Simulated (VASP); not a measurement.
# FeO (Fm-3m) in VASP: further runs

The runs below take FeO through single point, with PBEsol+U.

All numbers are computed with VASP 6.6.1; they aren't measurements. Logs are shortened: lines on timing, memory, paths and dates and some standing lists are left out, and cuts for length are marked.

## Step 1: The cell of the first run

It takes space group Fm-3m (No. 225, cubic). Conventional cell: a = 4.311 Å, b = 4.311 Å, c = 4.311 Å, α = 90.00°, β = 90.00°, γ = 90.00°. Within 2.9 Å of Fe (site symmetry m-3m) lie 6 O at 2.16 Å. O (site symmetry m-3m) has 6 Fe at 2.16 Å within 2.9 Å.

## Step 2: Single point, PBEsol+U, collinear spin, ferromagnetic start

INCAR

```
SYSTEM = FeO
PREC = Accurate ; ENCUT = 600
EDIFF = 1E-6 ; ISMEAR = 0
SIGMA = 0.05 ; LREAL = .False.
LASPH = .True. ; NELM = 200
ALGO = Normal ; ISIF = 2
LWAVE = .False. ; LCHARG = .False.
ISPIN = 2 ; MAGMOM = 2 0
LORBIT = 11 ; NUPDOWN = 2.0
LMAXMIX = 4 ; LDAU = .True.
LDAUTYPE = 2 ; LDAUL = 2 -1
LDAUU = 7 0 ; LDAUJ = 0 0
LDAUPRINT = 1 ; GGA = PS
NBANDS = 18 ; GGA_COMPAT = .False.
```

KPOINTS

```
Automatic mesh
0
Gamma
  8 8 8
  0 0 0
```

POSCAR

```
FeO
1.0
    0.0000000000      2.1554001600      2.1554001600
    2.1554001600      0.0000000000      2.1554001600
    2.1554001600      2.1554001600      0.0000000000
Fe O
1 1
Direct
    0.0000000000      0.0000000000      0.0000000000
    0.5000000000      0.5000000000      0.5000000000
```

Potentials or basis: VASP PAW PBE potentials, release 64 (Fe, O).

The run is started by

```
cat potpaw_PBE.64/Fe/POTCAR potpaw_PBE.64/O/POTCAR > POTCAR
mpirun -np 1 vasp_std > vasp.out
```

OUTCAR:

```text
SYSTEM = FeO
   PREC = Accurate
   ENCUT = 600
   EDIFF = 1E-6
   ISMEAR = 0
   LREAL = .False.
   LASPH = .True.
   NELM = 200
   ISIF = 2
   ISPIN = 2
   LORBIT = 11
   NUPDOWN = 2.0
   GGA = PS

 ion  position               nearest neighbor table
   1  0.000  0.000  0.000-   2 2.16   2 2.16   2 2.16   2 2.16   2 2.16   2 2.16
   2  0.500  0.500  0.500-   1 2.16   1 2.16   1 2.16   1 2.16   1 2.16   1 2.16

  LATTYP: Found a face centered cubic cell.
 ALAT       =     4.3108003200

  Lattice vectors:

 A1 = (   0.0000000000,   2.1554001600,   2.1554001600)
 A2 = (   2.1554001600,   0.0000000000,   2.1554001600)
 A3 = (   2.1554001600,   2.1554001600,   0.0000000000)

Analysis of symmetry for initial positions (statically):
=====================================================================
 Subroutine PRICEL returns:
 Original cell was already a primitive cell.

 Routine SETGRP: Setting up the symmetry group for a
 face centered cubic supercell.

 Subroutine GETGRP returns: Found 48 space group operations
 (whereof 48 operations were pure point group operations)
 out of a pool of 48 trial point group operations.

The static configuration has the point symmetry O_h .

Analysis of symmetry for dynamics (positions and initial velocities):
=====================================================================
 Subroutine PRICEL returns:
 Original cell was already a primitive cell.

 Routine SETGRP: Setting up the symmetry group for a
 face centered cubic supercell.

 Subroutine GETGRP returns: Found 48 space group operations
 (whereof 48 operations were pure point group operations)
 out of a pool of 48 trial point group operations.

The dynamic configuration has the point symmetry O_h .

Analysis of structural, dynamic, and magnetic symmetry:
=====================================================================
 Subroutine PRICEL returns:
 Original cell was already a primitive cell.

 Routine SETGRP: Setting up the symmetry group for a
 face centered cubic supercell.

 Subroutine GETGRP returns: Found 48 space group operations
 (whereof 48 operations were pure point group operations)
 out of a pool of 48 trial point group operations.

The overall configuration has the point symmetry O_h .

 Subroutine INISYM returns: Found 48 space group operations
 (whereof 48 operations are pure point group operations),
 and found     1 'primitive' translations

----------------------------------------------------------------------------------------

                                     Primitive cell

  volume of cell :      20.0269

  direct lattice vectors                    reciprocal lattice vectors
     0.000000000  2.155400160  2.155400160    -0.231975486  0.231975486  0.231975486
     2.155400160  0.000000000  2.155400160     0.231975486 -0.231975486  0.231975486
     2.155400160  2.155400160  0.000000000     0.231975486  0.231975486 -0.231975486

  length of vectors
     3.048196139  3.048196139  3.048196139     0.401793328  0.401793328  0.401793328

  position of ions in fractional coordinates (direct lattice)
     0.000000000  0.000000000  0.000000000
     0.500000000  0.500000000  0.500000000

  ion indices of the primitive-cell ions
   primitive index   ion index
                 1           1
                 2           2

----------------------------------------------------------------------------------------

 KPOINTS: Automatic mesh

Automatic generation of k-mesh.
 Grid dimensions read from file:
 generate k-points for:    8    8    8

 Generating k-lattice:

  Cartesian coordinates                     Fractional coordinates (reciprocal lattice)
    -0.028996936  0.028996936  0.028996936     0.125000000  0.000000000  0.000000000
     0.028996936 -0.028996936  0.028996936     0.000000000  0.125000000  0.000000000
     0.028996936  0.028996936 -0.028996936     0.000000000  0.000000000  0.125000000

  Length of vectors
     0.050224166  0.050224166  0.050224166

  Shift w.r.t. Gamma in fractional coordinates (k-lattice)
     0.000000000  0.000000000  0.000000000

 Subroutine IBZKPT returns following result:
 ===========================================

 Found     29 irreducible k-points:

 Following reciprocal coordinates:
            Coordinates               Weight
  0.000000  0.000000  0.000000      1.000000
  0.125000  0.000000  0.000000      8.000000
  0.250000  0.000000  0.000000      8.000000
  0.375000  0.000000  0.000000      8.000000
  0.500000  0.000000  0.000000      4.000000
  0.125000  0.125000  0.000000      6.000000
[... 16 lines left out ...]
  0.500000  0.250000  0.125000     48.000000
 -0.375000  0.250000  0.125000     24.000000
 [... further k-points ...]
   k-points           NKPTS =     29   k-points in BZ     NKDIM =     29   number of bands    NBANDS=     18
   number of dos      NEDOS =    301   number of ions     NIONS =      2
   total plane-waves  NPLWV =  13824
   dimension x,y,z NGX =    24 NGY =   24 NGZ =   24
   dimension x,y,z NGXF=    48 NGYF=   48 NGZF=   48
   ions per type =               1   1
   NGX,Y,Z   is equivalent  to a cutoff of  13.09, 13.09, 13.09 a.u.
   NGXF,Y,Z  is equivalent  to a cutoff of  26.18, 26.18, 26.18 a.u.
 SYSTEM =  FeO
   PREC   = accura    normal or accurate (medium, high low for compatibility)
   ISTART =      0    job   : 0-new  1-cont  2-samecut
   ICHARG =      2    charge: 1-file 2-atom 10-const
   ISPIN  =      2    spin polarized calculation?
   LNONCOLLINEAR =      F non collinear calculations
   LSORBIT =      F    spin-orbit coupling
   LASPH  =      T    aspherical Exc in radial PAW
   ENCUT  =  600.0 eV  44.10 Ry    6.64 a.u.   6.09  6.09  6.09*2*pi/ulx,y,z
   NELM   =    200;   NELMIN=  2; NELMDL= -5     # of ELM steps
   EDIFF  = 0.1E-05   stopping-criterion for ELM
   LREAL  =      F    real-space projection
   EDIFFG = 0.1E-04   stopping-criterion for IOM
   NSW    =      0    number of steps for IOM
   IBRION =     -1    ionic relax: 0-MD 1-quasi-New 2-CG
   NFREE  =      0    steps in history (QN), initial steepest desc. (CG)
   ISIF   =      2    stress and relaxation
   ISYM   =      2    0-nonsym 1-usesym 2-fastsym
   POTIM  = 0.5000    time-step for ionic-motion
   TEBEG  =    0.0;   TEEND  =   0.0 temperature during run
   PSTRESS=    0.0 pullay stress
   NELECT =      14.0000    total number of electrons
   NUPDOWN=       2.0000    fix difference up-down
   EMIN   =  10.00;   EMAX   =-10.00  energy-range for DOS
   EFERMI =   0.00;   METHOD = LEGACY
   ISMEAR =     0;   SIGMA  =   0.05  broadening in eV -4-tet -1-fermi 0-gaus
   EFERMI_NEDOS =   21; number of points for ismear=-14 and -15
   IALGO  =     38    algorithm
   IMIX   =      4    mixing-type and parameters
     AMIX     =   0.40;   BMIX     =  1.00
     AMIX_MAG =   1.60;   BMIX_MAG =  1.00
  volume/ion in A,a.u.               =      10.01        67.57
  Fermi-wavevector in a.u.,A,eV,Ry     =   1.452935  2.745650 28.722183  2.111021
  Thomas-Fermi vector in A             =   2.570260
   LORBIT       =     11    0 simple, 1 ext, 2 COOP (PROOUT), +10 PAW based schemes
 LDA+U is selected, type is set to LDAUTYPE =  2
   angular momentum for each species LDAUL =     2   -1
   U (eV)           for each species LDAUU =   7.0  0.0
   J (eV)           for each species LDAUJ =   0.0  0.0
   GGA     = PS    functional components
   LHFCALC =     F    Hartree Fock is set to
   AEXX    =    0.0000 exact exchange contribution
   IVDW    =     0    specifies the selected vdW correction
   LEPSILON=     F    determine dielectric tensor
   LRPA    =     F    only Hartree local field effects (RPA)
 spin polarized calculation
 Gauss-broadening in eV      SIGMA  =   0.05
  energy-cutoff  :      600.00
  volume of cell :       20.03
 maximum number of plane-waves:       692
   NGX = 13   NGY = 13   NGZ = 13

atom =   1  type =  1  l = 2

 onsite density matrix

spin component  1

  0.9750  0.0000  0.0000  0.0000 -0.0000
  0.0000  0.9750  0.0000  0.0000  0.0000
  0.0000  0.0000  0.7279  0.0000  0.0000
  0.0000  0.0000  0.0000  0.9750 -0.0000
 -0.0000  0.0000  0.0000 -0.0000  0.7279

spin component  2

  0.6270 -0.0000 -0.0000  0.0000 -0.0000
 -0.0000  0.6270 -0.0000  0.0000  0.0000
 -0.0000 -0.0000  0.0693 -0.0000  0.0000
  0.0000  0.0000 -0.0000  0.6270 -0.0000
 -0.0000  0.0000  0.0000 -0.0000  0.0693

 occupancies and eigenvectors

  o =  0.0693  v =  0.0000  0.0000  0.0000  0.0000  0.0000  0.0000  0.0000 -1.0000  0.0000  0.0023      0.0000  0.0000  0.0000  0.0000  0.0000  0.0000  0.0000  0.0000  0.0000  0.0000
  o =  0.0693  v =  0.0000  0.0000  0.0000  0.0000  0.0000  0.0000 -0.0000  0.0023  0.0000  1.0000      0.0000  0.0000  0.0000  0.0000  0.0000  0.0000  0.0000  0.0000  0.0000  0.0000
  o =  0.6270  v =  0.0000  0.0000  0.0000  0.0000  0.0000  0.0000  0.0875 -0.0000 -0.9962  0.0000      0.0000  0.0000  0.0000  0.0000  0.0000  0.0000  0.0000  0.0000  0.0000  0.0000
  o =  0.6270  v =  0.0000  0.0000  0.0000  0.0000  0.0000  1.0000  0.0000  0.0000  0.0000  0.0000      0.0000  0.0000  0.0000  0.0000  0.0000  0.0000  0.0000  0.0000  0.0000  0.0000
  o =  0.6270  v =  0.0000  0.0000  0.0000  0.0000  0.0000  0.0000 -0.9962 -0.0000 -0.0875  0.0000      0.0000  0.0000  0.0000  0.0000  0.0000  0.0000  0.0000  0.0000  0.0000  0.0000
  o =  0.7279  v =  0.0000  0.0000 -0.0056  0.0000  1.0000  0.0000  0.0000  0.0000  0.0000  0.0000      0.0000  0.0000  0.0000  0.0000  0.0000  0.0000  0.0000  0.0000  0.0000  0.0000
  o =  0.7279  v =  0.0000 -0.0000  1.0000  0.0000  0.0056  0.0000  0.0000  0.0000  0.0000  0.0000      0.0000  0.0000  0.0000  0.0000  0.0000  0.0000  0.0000  0.0000  0.0000  0.0000
  o =  0.9750  v =  1.0000  0.0000  0.0000  0.0000  0.0000  0.0000  0.0000  0.0000  0.0000  0.0000      0.0000  0.0000  0.0000  0.0000  0.0000  0.0000  0.0000  0.0000  0.0000  0.0000
  o =  0.9750  v =  0.0000 -0.3457 -0.0000  0.9384 -0.0000  0.0000  0.0000  0.0000  0.0000  0.0000      0.0000  0.0000  0.0000  0.0000  0.0000  0.0000  0.0000  0.0000  0.0000  0.0000
  o =  0.9750  v =  0.0000 -0.9384 -0.0000 -0.3457  0.0000  0.0000  0.0000  0.0000  0.0000  0.0000      0.0000  0.0000  0.0000  0.0000  0.0000  0.0000  0.0000  0.0000  0.0000  0.0000

 number of electron      13.9999999 magnetization       2.0000001

 Free energy of the ion-electron system (eV)
  ---------------------------------------------------
  ext. energy  EPLUGINS =         0.00000000
  ---------------------------------------------------
  free energy    TOTEN  =        -9.91269382 eV

  energy without entropy =       -9.90569561  energy(sigma->0) =       -9.90919472

 E-fermi :   5.5423     XC(G=0): -12.4027

 val. band max:        5.5399763897   @ k =  -0.3750   0.1250   0.0000
 cond. band min:       4.0197118632   @ k =  -0.3750   0.2500   0.1250
 fundamental gap:     -1.5202645265
 Fermi energy:         4.0154425334

 spin component 1

 k-point     1 :       0.0000    0.0000    0.0000
  band No.  band energies     occupation
      1     -14.7709      1.00000
      2       0.2838      1.00000
      3       0.2838      1.00000
      4       0.2838      1.00000
      5       1.8985      1.00000
      6       1.8986      1.00000
[... 10 lines left out ...]
     17      26.9530      0.00000
     18      28.2791      0.00000
[... 463 lines left out ...]
 k-point    24 :      -0.3750    0.2500    0.1250
  band No.  band energies     occupation
      1     -13.5992      1.00000
      2      -2.5493      1.00000
      3      -1.2488      1.00000
      4      -0.8859      1.00000
      5       1.1869      1.00000
      6       1.2662      1.00000
[... 10 lines left out ...]
     17      32.3833      0.00000
     18      33.1024      0.00000

 [... further k-points ...]

 spin component 2

 k-point     1 :       0.0000    0.0000    0.0000
  band No.  band energies     occupation
      1     -15.1578      1.00000
      2       1.5726      1.00000
      3       1.5726      1.00000
      4       1.5726      1.00000
      5       4.3625      1.00000
      6       4.3636      1.00000
[... 10 lines left out ...]
     17      27.9444      0.00000
     18      32.7589      0.00000
[... 463 lines left out ...]
 k-point    24 :      -0.3750    0.2500    0.1250
  band No.  band energies     occupation
      1     -13.9858      1.00000
      2      -2.0788      1.00000
      3      -0.2978      1.00000
      4       0.3975      1.00000
      5       5.2139      1.00000
      6       5.2639      1.00000
[... 10 lines left out ...]
     17      32.7561      0.00000
     18      34.8171      0.00000

 [... further k-points ...]
[... 5 lines left out ...]
  --------------------------------------------------------------------------------------
  -------------------------------------------------------------------------------------
  Total       -2.7418609     -2.7418609     -2.7418609     -0.0000000     -0.0000000      0.0000000
  in kB     -219.3523400   -219.3523400   -219.3523400     -0.0000000     -0.0000000      0.0000000
  external PRESSURE =    -219.3523400 kB  Pullay stress =       0.0000000 kB

 VOLUME and BASIS-vectors are now :
 -----------------------------------------------------------------------------
  energy-cutoff  :      600.00
  volume of cell :       20.03
      direct lattice vectors                 reciprocal lattice vectors
     0.000000000  2.155400160  2.155400160    -0.231975486  0.231975486  0.231975486
     2.155400160  0.000000000  2.155400160     0.231975486 -0.231975486  0.231975486
     2.155400160  2.155400160  0.000000000     0.231975486  0.231975486 -0.231975486

 POSITION                                       TOTAL-FORCE (eV/Angst)
 -----------------------------------------------------------------------------------
      0.00000      0.00000      0.00000         0.000000     -0.000000      0.000000
      2.15540      2.15540      2.15540        -0.000000      0.000000     -0.000000
 -----------------------------------------------------------------------------------
    total drift:                                0.000000     -0.000000     -0.000000

  FREE ENERGIE OF THE ION-ELECTRON SYSTEM (eV)
  ---------------------------------------------------
  free  energy   TOTEN  =        -9.9126938183 eV

  energy  without entropy=       -9.9056956133  energy(sigma->0) =       -9.90919472

 total charge

# of ion       s       p       d       tot
------------------------------------------
    1        0.266   0.327   6.372   6.965
    2        1.556   3.351   0.000   4.907
--------------------------------------------------
tot          1.822   3.678   6.372  11.872

 magnetization (x)

# of ion       s       p       d       tot
------------------------------------------
    1        0.022   0.011   2.355   2.388
    2        0.008  -0.294   0.000  -0.286
--------------------------------------------------
tot          0.030  -0.283   2.355   2.102
```

Run time: 20 s. Hardware: 1 thread of Intel Xeon 8481C, shared host; peak memory 0.16 GiB.

Results:

```yaml
Free_energy: -9.9127 eV
Pressure: -21.9 GPa
Net_moment: 2.00 μB per cell
Site_moments: Fe +2.39; O -0.29 μB
Valence_electrons_inside_the_program's_atomic_spheres: Fe 6.96; O 4.91
```

Eigenvalues of the final occupation matrices:
```csv
site,spin,trace,eigenvalues
site 1 d,1,4.38,0.73 0.73 0.97 0.97 0.97
site 1 d,2,2.02,0.07 0.07 0.63 0.63 0.63
```

Caveat: the cell stands under tension; the PAW data sets were made with another functional, which shifts forces and pressure a little; the total moment is fixed, so each spin has its own Fermi level and the state may be an excited one; a cell with one magnetic atom can't hold antiferromagnetic order, which such compounds often take.

(Part 1 of 2 ends here.)
